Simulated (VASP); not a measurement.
Li, 1 atom in the cell. The structure is cubic, space group Pm-3m (No. 221). Conventional cell: a = 2.689 Å, b = 2.689 Å, c = 2.689 Å, α = 90.00°, β = 90.00°, γ = 90.00°. Li (site symmetry m-3m) has 6 Li at 2.69 Å within 3.5 Å. This isn't the form of Li at room conditions, which is bcc.

- Program: VASP 6.6.1
- Task: single point
- Functional: r2SCAN
- Potentials or basis: VASP PAW PBE potentials, release 64 (Li_sv)
- Cutoff: 520 eV
- k mesh: 13 × 13 × 13
- Occupations: fermi-dirac, width 0.1 eV
- Spin: no spin polarisation
- Dipole correction: no
- Further INCAR settings: ALGO = Normal; EDIFF = 1e-07; NBANDS = 8

Potentials or basis: VASP PAW PBE potentials, release 64 (Li_sv).

The run is started by

```sh
$ cat potpaw_PBE.64/Li_sv/POTCAR > POTCAR
$ cp INCAR.step1 INCAR
$ mpirun -np 1 vasp_std > vasp.out
$ cp INCAR.step2 INCAR
$ mpirun -np 1 vasp_std > vasp.out
```

Hardware: 1 thread of Intel Xeon 8481C, on a shared host.

Estimate the wall time of this run.

Wall time 27 s on 1 thread of Intel Xeon 8481C (shared host), peak memory 0.12 GiB. Counts: k points 84.
